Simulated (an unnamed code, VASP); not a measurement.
Two plane-wave programs on AlRu

Contents of POSCAR:

```
AlRu
1.0
    3.1411800000      0.0000000000      0.0000000000
    0.0000000000      3.1411800000      0.0000000000
    0.0000000000      0.0000000000      3.1411800000
Al Ru
1 1
Direct
    0.0000000000      0.0000000000      0.0000000000
    0.5000000000      0.5000000000      0.5000000000
```

File INCAR.step1:

```
PREC     = Accurate       # precision mode
ENCUT    = 520            # plane-wave cutoff, eV
ISMEAR   = 0              # smearing method
SIGMA    = 0.15           # smearing width, eV
LREAL    = False          # projectors in reciprocal space
LASPH    = True           # aspherical terms in the spheres
NELM     = 60             # most SCF steps
NBANDS   = 16             # bands
GGA      = PE             # functional
ALGO     = Normal         # electronic algorithm
EDIFF    = 1E-4           # SCF threshold, eV
LWAVE    = True           # write WAVECAR
LCHARG   = False          # write CHGCAR
```

File INCAR.step2:

```
PREC     = Accurate       # precision mode
ENCUT    = 520            # plane-wave cutoff, eV
EDIFF    = 1E-6           # SCF threshold, eV
ISMEAR   = 0              # smearing method
SIGMA    = 0.15           # smearing width, eV
LREAL    = False          # projectors in reciprocal space
LASPH    = True           # aspherical terms in the spheres
NELM     = 60             # most SCF steps
ALGO     = Normal         # electronic algorithm
ISIF     = 2              # what is computed and relaxed
LWAVE    = False          # write WAVECAR
LCHARG   = False          # write CHGCAR
METAGGA  = R2SCAN         # meta-GGA
LMIXTAU  = True         
NBANDS   = 16             # bands
ISTART   = 1
```

File KPOINTS:

```
Automatic mesh
0
Gamma
  16 16 16
```

Input for the unnamed code:

```yaml
crystal:
  lattice:
    - [3.14118, 0.0, 0.0]
    - [0.0, 3.14118, 0.0]
    - [0.0, 0.0, 3.14118]
  atoms:
    - { symbol: Al, position: [0.0, 0.0, 0.0] }
    - { symbol: Ru, position: [0.5, 0.5, 0.5] }
basis:
  ecutwfc: 500
kpoints:
  mp_grid: { grid: [16, 16, 16] }
hamiltonian:
  xc: r2scan
scf:
  occupations: { method: gaussian, width: 0.15 }
output:
  forces: true
  stress: true
  eigenvalues: true
```

Change from the starting cell: strain +0.050 along x and y, +0.050 along z, atoms carried along.

Alike in both runs: task single point; functional r2SCAN; k mesh 16 × 16 × 16; occupations gaussian, width 0.15 eV; no spin polarisation.

|  | VASP | unnamed code |
| --- | --- | --- |
| version | VASP 6.6.1 | unnamed code |
| potentials or method | VASP PAW PBE potentials, release 64 (Al, Ru_pv) | scalar-relativistic, plane waves, PAW |
| plane-wave cutoff (eV) | 520 | 500 |
| valence electrons in the cell | 17 | 19 |

```csv
,VASP,unnamed code,unnamed code less VASP
gap on the k mesh at the Fermi level (eV),none,none,-
pressure (GPa),-24.4,-24.4,+0.07
```

VASP's potentials were made for PBE, not for r2SCAN. A gap of «none» marks a metal or a gap that the smearing closes. With one functional, cell and mesh, what is left measures potentials, basis and numerics. VASP's potentials hold 17 valence electrons a cell and the unnamed code's 19, so a difference there can come from the potentials and not from the codes.

Cost of the runs:

|  | unnamed code | VASP |
| --- | --- | --- |
| wall time | 3.4 s | not given |
| run on | 1 thread | 1 core |
| processor | Intel Xeon 6975P-C (Granite Rapids) | Intel Xeon 6975P-C (Granite Rapids) |
| launch command | `dft run input.yaml --threads 1 --pin off --max-ram 2560MiB --backend cpu --events-out ev --progress --plain --runs-dir out` | `mpirun -np 1 vasp_std > vasp.out` |

Each time is that of a single run on a host shared with other jobs, which can slow it. A run may also have computed things that aren't shown. The unnamed code was a development build.
